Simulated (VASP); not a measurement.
Input of a VASP 6.6.1 run:

File INCAR:

```
SYSTEM = Dy3GaS2
PREC     = Accurate       ! precision mode
ENCUT    = 500            ! plane-wave cutoff, eV
EDIFF    = 1E-6           ! SCF threshold, eV
ISMEAR   = 0              ! smearing method
SIGMA    = 0.2            ! smearing width, eV
LREAL    = .False.        ! projectors in reciprocal space
LASPH    = .True.         ! aspherical terms in the spheres
NELM     = 200            ! most SCF steps
ALGO     = Normal         ! electronic algorithm
ISIF     = 2              ! what is computed and relaxed
LWAVE    = .False.        ! write WAVECAR
LCHARG   = .False.        ! write CHGCAR
GGA      = PE             ! functional
NBANDS   = 35             ! bands
GGA_COMPAT= .False.      
LMAXMIX  = 6              ! l up to which the mixer works
```

File KPOINTS:

```
regular mesh
0
Gamma
  4 4 2
  0 0 0
```

Contents of POSCAR:

```
Dy3GaS2
1.0
    3.7192831270      0.0000000000      0.0000000000
   -1.8596415635      3.2209936719      0.0000000000
    0.0000000000      0.0000000000     11.3980773921
Dy Ga S
3 1 2
Direct
    0.0000000000      0.0000000000      0.3187915298
    0.0000000000      0.0000000000      0.6812084702
    0.0000000000      0.0000000000      0.0000000000
    0.3333333333      0.6666666667      0.5000000000
    0.3333333333      0.6666666667      0.8443918788
    0.3333333333      0.6666666667      0.1556081212
```

Potentials or basis: VASP PAW PBE potentials, release 64 (Dy_3, Ga_d, S), 4f in core.

Run with:

```console
$ cat potpaw_PBE.64/Dy_3/POTCAR potpaw_PBE.64/Ga_d/POTCAR potpaw_PBE.64/S/POTCAR > POTCAR
$ mpirun -np 1 vasp_std > vasp.out
```

(1) Estimate the largest force.

(2) What does it give for the band gap on the k mesh?

(3) What does it give for the pressure?

Answers

(1) 0.033 eV/Å.

(2) zero (bands 26 and 27 overlap by 1.12 eV).

(3) 0.6 GPa.

Caveat: the k points lie up to 0.49 Å⁻¹ apart, too coarse for converged energies and pressures of a metal; spin-orbit coupling is left out, which moves the levels of the heavy elements; the 4f electrons are frozen in the core, so they carry no moment and show no levels; the run has no spin polarisation.

Time and hardware: the PBE single point behind this (6 atoms in its input) needed 34 s on one MPI rank of Intel Xeon Platinum 8488C (Sapphire Rapids). The host was shared with other jobs, which can slow a run.
